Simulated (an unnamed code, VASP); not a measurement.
## One calculation of CoO, two programs

Contents of INCAR:

```
  PREC = Accurate
  ENCUT = 600
  EDIFF = 1E-6
  ISMEAR = 1
  SIGMA = 0.239
  LREAL = False
  LASPH = True
  NELM = 200
  ALGO = Normal
  ISIF = 2
  LWAVE = False
  LCHARG = False
  ISPIN = 2
  MAGMOM = 2.5 0
  LORBIT = 11
  LMAXMIX = 4
  LDAU = True
  LDAUTYPE = 2
  LDAUL = 2 -1
  LDAUU = 4 0
  LDAUJ = 0 0
  LDAUPRINT = 1
  GGA = PE
  NBANDS = 18
  GGA_COMPAT = False
```

File KPOINTS:

```
regular mesh
0
Gamma
  10 10 10
```

The input POSCAR:

```
CoO
1.0
    1.5054695000      0.8691832211      2.4399270000
   -1.5054695000      0.8691832211      2.4399270000
    0.0000000000     -1.7383664422      2.4399270000
Co O
1 1
Direct
    0.0000000000      0.0000000000      0.0000000000
    0.5000000000      0.5000000000      0.5000000000
```

Input for the unnamed code:

```yaml
crystal:
  lattice:
    a: 3.010939
    b: 3.010939
    c: 7.319781
    alpha: 90.0
    beta: 90.0
    gamma: 120.0
  space_group: 166
  atoms:
    - { symbol: Co, position: [0.0, 0.0, 0.0] }
    - { symbol: O, position: [0.3333333333333333, 0.6666666666666666, 0.16666666666666666] }
  reduce_to_primitive: true
basis:
  ecutwfc: 462.593566181796
kpoints:
  mp_grid:
    grid: [10, 10, 10]
hamiltonian:
  xc: pbe
  pseudopotentials:
    kind: paw
  hubbard:
    - { species: Co, l: d, u_eff: 4.0 }
magnetization:
  spin_polarized: true
  per_species:
    Co: 2.5
scf:
  convergence:
    dr2_threshold: 1.0e-07
  occupations:
    method: cold
    width: 0.5
```

Alike in both runs: task single point; functional PBE; k mesh 10 × 10 × 10; collinear spin; Hubbard terms Co d U = 4.0 eV.

|  | VASP | unnamed code |
| --- | --- | --- |
| version | VASP 6.6.1 | unnamed code |
| potentials or method | VASP PAW PBE potentials, release 64 (Co, O), cutoff 600 eV | plane waves, PAW |
| occupations | methfessel-paxton of order 1, width 0.239 eV | cold, width 0.5 eV |
| valence electrons in the cell | 15 | 23 |

|  | VASP | unnamed code | unnamed code less VASP |
| --- | --- | --- | --- |
| net moment per atom (μB) | 1.50 | 1.50 | 0.000 |
| size of the moment on the site where the two differ most (μB) | 2.75 | 2.61 | -0.139 |

Site moments also hang on the region over which each program counts them. The programs project onto different local orbitals, so the same U acts differently, and such runs can settle in different states. VASP's potentials hold 15 valence electrons a cell and the unnamed code's 23, so a difference there can come from the potentials and not from the codes. The unnamed code's warnings: stability check not made.
